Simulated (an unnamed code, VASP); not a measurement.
## Zr3TiB4 in VASP and in the unnamed code

File INCAR:

```
SYSTEM = Zr3TiB4
PREC = Accurate ; ENCUT = 600
EDIFF = 1E-7 ; ISMEAR = 0
SIGMA = 0.2 ; LREAL = .FALSE.
LASPH = .TRUE. ; NELM = 80
ALGO = Normal ; ISIF = 3
LWAVE = .FALSE. ; LCHARG = .FALSE.
GGA = PE ; IBRION = 2
NSW = 36 ; EDIFFG = -0.08
```

The input KPOINTS:

```
Automatic mesh
0
G
  6 6 2
  0 0 0
```

File POSCAR:

```
Zr3TiB4
1.0
    3.1300000000      0.0000000000      0.0000000000
   -1.5650000000      2.7106595100      0.0000000000
    0.0000000000      0.0000000000     11.8000000000
Zr Ti B
3 1 4
Direct
    0.0000000000      0.0000000000      0.7050000000
    0.0000000000      0.0000000000      0.2950000000
    0.3333333300      0.6666666700      0.5000000000
    0.0000000000      0.0000000000      0.0000000000
    0.3333333300      0.6666666700      0.8550000000
    0.6666666700      0.3333333300      0.8550000000
    0.3333333300      0.6666666700      0.1450000000
    0.6666666700      0.3333333300      0.1450000000
```

Input for the unnamed code:

```yaml
crystal:
  lattice:
    - [3.13, 0.0, 0.0]
    - [-1.565, 2.71065951, 0.0]
    - [0.0, 0.0, 11.8]
  atoms:
    - { symbol: Zr, position: [0.0, 0.0, 0.705] }
    - { symbol: Zr, position: [0.0, 0.0, 0.295] }
    - { symbol: Zr, position: [0.33333333, 0.66666667, 0.5] }
    - { symbol: Ti, position: [0.0, 0.0, 0.0] }
    - { symbol: B, position: [0.33333333, 0.66666667, 0.855] }
    - { symbol: B, position: [0.66666667, 0.33333333, 0.855] }
    - { symbol: B, position: [0.33333333, 0.66666667, 0.145] }
    - { symbol: B, position: [0.66666667, 0.33333333, 0.145] }
basis:
  ecutwfc: 420
kpoints:
  mp_grid: { grid: [6, 6, 2] }
hamiltonian:
  xc: pbe
scf:
  occupations: { method: gaussian, width: 0.2 }
  lower_state_search: "off"
output:
  forces: true
  stress: true
  eigenvalues: true
relax:
  adjacent_minimum: "off"
  f_tol: 0.08
  max_steps: 16
  cell: { stress_tol: 0.8 }
```

Alike in both runs: task relaxation of cell and atoms; functional PBE; k mesh 6 × 6 × 2; occupations gaussian, width 0.2 eV; no spin polarisation.

|  | VASP | unnamed code |
| --- | --- | --- |
| version | VASP 6.6.1 | unnamed code |
| potentials or method | VASP PAW PBE potentials, release 64 (Zr_sv, Ti_sv, B) | scalar-relativistic, plane waves, PAW |
| plane-wave cutoff (eV) | 600 | 420 |
| valence electrons in the cell | 60 | 60 |

The unnamed code gave:

```
gap on the k mesh at the Fermi level, each at its own relaxed structure (eV)  : none
relaxed volume (Å³/atom)                                                      : 12.98
relaxed length of the cell vector where the two differ most in proportion (Å) : 12.289
```

Question: Which values does VASP return?

Answer: gap on the k mesh at the Fermi level, each at its own relaxed structure (eV): none; relaxed volume (Å³/atom): 13.01; relaxed length of the cell vector where the two differ most in proportion (Å): 12.321.

A gap of «none» marks a metal or a gap that the smearing closes.

The k mesh is coarse, so the values compare programs but aren't converged.

Run times:

|  | VASP | unnamed code |
| --- | --- | --- |
| wall time | not given | 18 s |
| run on | 1 core | 1 thread |
| processor | Intel Xeon 6975P-C (Granite Rapids) | Intel Xeon Platinum 8488C (Sapphire Rapids) |
| launch command | `mpirun -np 1 vasp_std > vasp.out` | `dft run input.yaml --threads 1 --pin off --max-ram 2560MiB --backend cpu --events-out ev --progress --plain --runs-dir out` |

Each run was timed once on a host shared with other jobs, which can slow it. The unnamed code's time covers its whole relaxation, of 5 steps. The unnamed code was a development build. These times show the scale of the cost.
